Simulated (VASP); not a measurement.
# Ba2Ir (I4_1/amd) in VASP: single point with PBE

Aim: the single point of Ba2Ir with PBE.

Program: VASP 6.6.1. These are calculated values, not measurements. Logs are shortened: lines on timing, memory, paths and dates and some standing lists are left out, and cuts for length are marked.

### Step 1. The cell of the first run

Symmetry: I4_1/amd, No. 141, tetragonal system. The conventional cell has a = 5.284 Å, b = 5.284 Å, c = 13.282 Å, α = 90.00°, β = 90.00°, γ = 90.00°. Ba (site symmetry 2mm) has 3 Ir at 2.70 to 2.74 Å and 2 Ba at 3.42 Å within 3.6 Å. Within 3.6 Å of Ir (site symmetry -4m2) lie 6 Ba at 2.70 to 2.74 Å.

### Step 2. Single point, PBE

The input, INCAR:

```
PREC = Accurate
ENCUT = 500
EDIFF = 1E-6
ISMEAR = 0
SIGMA = 0.1
LREAL = False
LASPH = True
NELM = 120
ALGO = Normal
ISIF = 2
LWAVE = False
LCHARG = True
GGA = PE
LELF = True
LVHAR = True
NBANDS = 38
GGA_COMPAT = False
```

The input, KPOINTS:

```
Automatic mesh
0
Gamma
  6 6 6
```

The input, POSCAR:

```
Ba2Ir
1.0
   -2.6419909408      2.6419909408      6.6409251811
    2.6419909408     -2.6419909408      6.6409251811
    2.6419909408      2.6419909408     -6.6409251811
Ba Ir
4 2
Direct
    0.2066000000      0.2066000000      0.0000000000
    0.9566000000      0.4566000000      0.5000000000
    0.5434000000      0.0434000000      0.5000000000
    0.7934000000      0.7934000000      0.0000000000
    0.0000000000      0.0000000000      0.0000000000
    0.7500000000      0.2500000000      0.5000000000
```

Potentials or basis: VASP PAW PBE potentials, release 64 (Ba_sv, Ir).

Run with:

```bash
cat potpaw_PBE.64/Ba_sv/POTCAR potpaw_PBE.64/Ir/POTCAR > POTCAR
mpirun -np 1 vasp_std > vasp.out
```

OUTCAR:

```text
PREC = Accurate
   ENCUT = 500
   EDIFF = 1E-6
   ISMEAR = 0
   LREAL = False
   LASPH = True
   NELM = 120
   ISIF = 2
   GGA = PE

 ion  position               nearest neighbor table
   1  0.207  0.207  0.000-   6 2.70   6 2.70   5 2.74   3 3.42   3 3.42   4 3.91   4 3.91   4 3.91
                             4 3.91   2 4.24   2 4.24   2 4.24   2 4.24
   2  0.957  0.457  0.500-   5 2.70   5 2.70   6 2.74   4 3.42   4 3.42   3 3.91   3 3.91   3 3.91
                             3 3.91   1 4.24   1 4.24   1 4.24   1 4.24
   3  0.543  0.043  0.500-   5 2.70   5 2.70   6 2.74   1 3.42   1 3.42   2 3.91   2 3.91   2 3.91
                             2 3.91   4 4.24   4 4.24   4 4.24   4 4.24
   4  0.793  0.793  0.000-   6 2.70   6 2.70   5 2.74   2 3.42   2 3.42   1 3.91   1 3.91   1 3.91
                             1 3.91   3 4.24   3 4.24   3 4.24   3 4.24
   5  0.000  0.000  0.000-   3 2.70   2 2.70   3 2.70   2 2.70   1 2.74   4 2.74
   6  0.750  0.250  0.500-   4 2.70   1 2.70   4 2.70   1 2.70   2 2.74   3 2.74

  LATTYP: Found a body centered tetragonal cell.
 ALAT       =     5.2839818816
 C/A-ratio  =     2.5136063408

  Lattice vectors:

 A1 = (  -2.6419909408,   2.6419909408,   6.6409251811)
 A2 = (   2.6419909408,  -2.6419909408,   6.6409251811)
 A3 = (   2.6419909408,   2.6419909408,  -6.6409251811)

Analysis of symmetry for initial positions (statically):
=====================================================================
 Subroutine PRICEL returns:
 Original cell was already a primitive cell.

 Routine SETGRP: Setting up the symmetry group for a
 body centered tetragonal supercell.

 Subroutine GETGRP returns: Found 16 space group operations
 (whereof  8 operations were pure point group operations)
 out of a pool of 16 trial point group operations.

The static configuration has the point symmetry D_2d.
 The point group associated with its full space group is D_4h.

Analysis of symmetry for dynamics (positions and initial velocities):
=====================================================================
 Subroutine PRICEL returns:
 Original cell was already a primitive cell.

 Routine SETGRP: Setting up the symmetry group for a
 body centered tetragonal supercell.

 Subroutine GETGRP returns: Found 16 space group operations
 (whereof  8 operations were pure point group operations)
 out of a pool of 16 trial point group operations.

The dynamic configuration has the point symmetry D_2d.
 The point group associated with its full space group is D_4h.

 Subroutine INISYM returns: Found 16 space group operations
 (whereof  8 operations are pure point group operations),
 and found     1 'primitive' translations

----------------------------------------------------------------------------------------

                                     Primitive cell

  volume of cell :     185.4177

  direct lattice vectors                    reciprocal lattice vectors
    -2.641990941  2.641990941  6.640925181     0.000000000  0.189251217  0.075290714
     2.641990941 -2.641990941  6.640925181     0.189251217  0.000000000  0.075290714
     2.641990941  2.641990941 -6.640925181     0.189251217  0.189251217  0.000000000

  length of vectors
     7.619850361  7.619850361  7.619850361     0.203677968  0.203677968  0.267641637

  position of ions in fractional coordinates (direct lattice)
     0.206600000  0.206600000  0.000000000
     0.956600000  0.456600000  0.500000000
     0.543400000  0.043400000  0.500000000
     0.793400000  0.793400000  0.000000000
     0.000000000  0.000000000  0.000000000
     0.750000000  0.250000000  0.500000000

  ion indices of the primitive-cell ions
   primitive index   ion index
                 1           1
                 2           2
                 3           3
                 4           4
                 5           5
                 6           6

----------------------------------------------------------------------------------------

 KPOINTS: Automatic mesh

Automatic generation of k-mesh.
 Grid dimensions read from file:
 generate k-points for:    6    6    6

 Generating k-lattice:

  Cartesian coordinates                     Fractional coordinates (reciprocal lattice)
     0.000000000  0.031541869  0.012548452     0.166666667  0.000000000  0.000000000
     0.031541869  0.000000000  0.012548452     0.000000000  0.166666667  0.000000000
     0.031541869  0.031541869  0.000000000     0.000000000  0.000000000  0.166666667

  Length of vectors
     0.033946328  0.033946328  0.044606940

  Shift w.r.t. Gamma in fractional coordinates (k-lattice)
     0.000000000  0.000000000  0.000000000

 Subroutine IBZKPT returns following result:
 ===========================================

 Found     30 irreducible k-points:

 Following reciprocal coordinates:
            Coordinates               Weight
  0.000000  0.000000  0.000000      1.000000
  0.166667  0.000000 -0.000000      8.000000
  0.333333  0.000000  0.000000      8.000000
  0.500000  0.000000 -0.000000      4.000000
  0.166667  0.166667 -0.000000      8.000000
  0.333333  0.166667 -0.000000     16.000000
[... 16 lines left out ...]
 -0.333333 -0.333333  0.166667      8.000000
 -0.166667 -0.333333  0.166667      8.000000
 [... further k-points ...]
   k-points           NKPTS =     30   k-points in BZ     NKDIM =     30   number of bands    NBANDS=     38
   number of dos      NEDOS =    301   number of ions     NIONS =      6
   total plane-waves  NPLWV = 175616
   dimension x,y,z NGX =    56 NGY =   56 NGZ =   56
   dimension x,y,z NGXF=   112 NGYF=  112 NGZF=  112
   ions per type =               4   2
   NGX,Y,Z   is equivalent  to a cutoff of  12.22, 12.22, 12.22 a.u.
   NGXF,Y,Z  is equivalent  to a cutoff of  24.44, 24.44, 24.44 a.u.
 SYSTEM =  unknown system
   PREC   = accura    normal or accurate (medium, high low for compatibility)
   ISTART =      0    job   : 0-new  1-cont  2-samecut
   ICHARG =      2    charge: 1-file 2-atom 10-const
   ISPIN  =      1    spin polarized calculation?
   LNONCOLLINEAR =      F non collinear calculations
   LSORBIT =      F    spin-orbit coupling
   LASPH  =      T    aspherical Exc in radial PAW
   ENCUT  =  500.0 eV  36.75 Ry    6.06 a.u.  13.89 13.89 13.89*2*pi/ulx,y,z
   NELM   =    120;   NELMIN=  2; NELMDL= -5     # of ELM steps
   EDIFF  = 0.1E-05   stopping-criterion for ELM
   LREAL  =      F    real-space projection
   EDIFFG = 0.1E-04   stopping-criterion for IOM
   NSW    =      0    number of steps for IOM
   IBRION =     -1    ionic relax: 0-MD 1-quasi-New 2-CG
   NFREE  =      0    steps in history (QN), initial steepest desc. (CG)
   ISIF   =      2    stress and relaxation
   ISYM   =      2    0-nonsym 1-usesym 2-fastsym
   POTIM  = 0.5000    time-step for ionic-motion
   TEBEG  =    0.0;   TEEND  =   0.0 temperature during run
   PSTRESS=    0.0 pullay stress
   NELECT =      58.0000    total number of electrons
   NUPDOWN=      -1.0000    fix difference up-down
   EMIN   =  10.00;   EMAX   =-10.00  energy-range for DOS
   EFERMI =   0.00;   METHOD = LEGACY
   ISMEAR =     0;   SIGMA  =   0.10  broadening in eV -4-tet -1-fermi 0-gaus
   EFERMI_NEDOS =   21; number of points for ismear=-14 and -15
   IALGO  =     38    algorithm
   IMIX   =      4    mixing-type and parameters
     AMIX     =   0.40;   BMIX     =  1.00
     AMIX_MAG =   1.60;   BMIX_MAG =  1.00
  volume/ion in A,a.u.               =      30.90       208.54
  Fermi-wavevector in a.u.,A,eV,Ry     =   1.111306  2.100064 16.803216  1.235002
  Thomas-Fermi vector in A             =   2.247868
   LORBIT       =      0    0 simple, 1 ext, 2 COOP (PROOUT), +10 PAW based schemes
   GGA     = PE    functional components
   LHFCALC =     F    Hartree Fock is set to
   AEXX    =    0.0000 exact exchange contribution
   IVDW    =     0    specifies the selected vdW correction
   LEPSILON=     F    determine dielectric tensor
   LRPA    =     F    only Hartree local field effects (RPA)
 non-spin polarized calculation
 Gauss-broadening in eV      SIGMA  =   0.10
  energy-cutoff  :      500.00
  volume of cell :      185.42
 maximum number of plane-waves:      4769
   NGX = 27   NGY = 27   NGZ = 27

 number of electron      58.0000002 magnetization

 Free energy of the ion-electron system (eV)
  ---------------------------------------------------
  ext. energy  EPLUGINS =         0.00000000
  ---------------------------------------------------
  free energy    TOTEN  =       -20.32869212 eV

  energy without entropy =      -20.29996108  energy(sigma->0) =      -20.31432660

 E-fermi :   4.2569     XC(G=0):  -9.5235

 val. band max:        4.2461788321   @ k =   0.5000   0.5000   0.1667
 cond. band min:       4.2805021369   @ k =   0.5000   0.5000  -0.0000
 fundamental gap:      0.0343233047
 Fermi energy:         4.2568594945

 k-point     1 :       0.0000    0.0000    0.0000
  band No.  band energies     occupation
      1     -23.7451      2.00000
      2     -23.5165      2.00000
      3     -23.3823      2.00000
      4     -23.2804      2.00000
      5      -9.8469      2.00000
      6      -9.8469      2.00000
[... 30 lines left out ...]
     37       7.7814      0.00000
     38       8.0309      0.00000

 k-point     2 :       0.1667    0.0000   -0.0000
  band No.  band energies     occupation
      1     -23.7178      2.00000
      2     -23.5181      2.00000
      3     -23.3774      2.00000
      4     -23.2950      2.00000
      5     -10.0038      2.00000
      6      -9.8358      2.00000
[... 30 lines left out ...]
     37       7.4711      0.00000
     38       7.8698      0.00000

 k-point     3 :       0.3333    0.0000    0.0000
  band No.  band energies     occupation
      1     -23.6604      2.00000
      2     -23.5052      2.00000
      3     -23.3864      2.00000
      4     -23.3241      2.00000
      5     -10.1480      2.00000
      6      -9.8080      2.00000
[... 30 lines left out ...]
     37       6.9552      0.00000
[... 781 lines left out ...]
 k-point    23 :      -0.3333   -0.3333    0.1667
  band No.  band energies     occupation
      1     -23.6544      2.00000
      2     -23.5646      2.00000
      3     -23.3536      2.00000
      4     -23.3206      2.00000
      5     -10.0762      2.00000
      6      -9.9002      2.00000
[... 30 lines left out ...]
     37       7.2868      0.00000
     38       7.8347      0.00000

 k-point    24 :      -0.1667   -0.3333    0.1667
  band No.  band energies     occupation
      1     -23.6949      2.00000
      2     -23.5512      2.00000
      3     -23.3604      2.00000
      4     -23.3026      2.00000
      5      -9.9935      2.00000
      6      -9.8573      2.00000
[... 30 lines left out ...]
     37       7.4775      0.00000
     38       7.7906      0.00000

 [... further k-points ...]

------------------------ aborting loop because EDIFF is reached ----------------------------------------

  FORCE on cell =-STRESS in cart. coord.  units (eV):
  Direction    XX          YY          ZZ          XY          YZ          ZX
  --------------------------------------------------------------------------------------
  -------------------------------------------------------------------------------------
  Total       26.8785991     26.8785991     30.1208599      0.0000000      0.0000000      0.0000000
  in kB      232.2554882    232.2554882    260.2715643      0.0000000      0.0000000      0.0000000
  external PRESSURE =     241.5941802 kB  Pullay stress =       0.0000000 kB

 VOLUME and BASIS-vectors are now :
 -----------------------------------------------------------------------------
  energy-cutoff  :      500.00
  volume of cell :      185.42
      direct lattice vectors                 reciprocal lattice vectors
    -2.641990941  2.641990941  6.640925181     0.000000000  0.189251217  0.075290714
     2.641990941 -2.641990941  6.640925181     0.189251217  0.000000000  0.075290714
     2.641990941  2.641990941 -6.640925181     0.189251217  0.189251217  0.000000000

 POSITION                                       TOTAL-FORCE (eV/Angst)
 -----------------------------------------------------------------------------------
      0.00000      0.00000      2.74403        -0.000000     -0.000000      1.724238
     -0.00000      2.64199      6.06449         0.000000      0.000000      1.724238
      0.00000      2.64199      0.57643         0.000000      0.000000     -1.724238
      0.00000      0.00000     10.53782        -0.000000     -0.000000     -1.724238
      0.00000      0.00000      0.00000        -0.000000     -0.000000      0.000000
     -0.00000      2.64199      3.32046        -0.000000     -0.000000      0.000000
 -----------------------------------------------------------------------------------
    total drift:                               -0.000000     -0.000000      0.000000

  FREE ENERGIE OF THE ION-ELECTRON SYSTEM (eV)
  ---------------------------------------------------
  free  energy   TOTEN  =       -20.3286921179 eV

  energy  without entropy=      -20.2999610830  energy(sigma->0) =      -20.31432660
```

Wall time 5.9 min (1 thread of Intel Xeon 8481C, shared host); peak memory 0.49 GiB.

What came out:

- Free energy: -20.3287 eV
- Pressure: 24.2 GPa
- Largest force: 1.724 eV/Å
- Band gap on the k mesh: zero (bands 29 and 30 overlap by 1.09 eV)

Forces on the atoms (eV/Å):
```
Ba   0.000  0.000  1.724
Ba   0.000  0.000  1.724
Ba   0.000  0.000 -1.724
Ba   0.000  0.000 -1.724
Ir   0.000  0.000  0.000
Ir   0.000  0.000  0.000
```

Levels at points of the mesh, in eV from the Fermi level:
| k point | band 26 | band 27 | band 28 | band 29 | band 30 | band 31 | band 32 | band 33 |
| --- | --- | --- | --- | --- | --- | --- | --- | --- |
| (0.00, 0.00, 0.00) | -2.71 | -2.32 | -2.18 | -0.79 | 0.19 | 0.82 | 0.88 | 2.25 |
| (0.50, 0.00, 0.00) | -2.22 | -1.20 | -0.92 | -0.11 | -0.04 | 0.83 | 1.30 | 1.76 |
| (0.50, 0.50, 0.00) | -1.86 | -0.19 | -0.19 | 0.02 | 0.02 | 0.34 | 0.34 | 2.19 |
| (0.50, 0.50, 0.50) | -2.54 | -2.39 | -2.39 | -0.93 | -0.93 | 1.72 | 1.72 | 2.54 |

Caveat: the cell stands under pressure; spin-orbit coupling is left out, which moves the levels of the heavy elements; forces of over 1 eV/Å act on the atoms, so gaps and moduli don't describe the material at rest.

The gap in the log of VASP goes by the Fermi energy; the results here count the filled bands.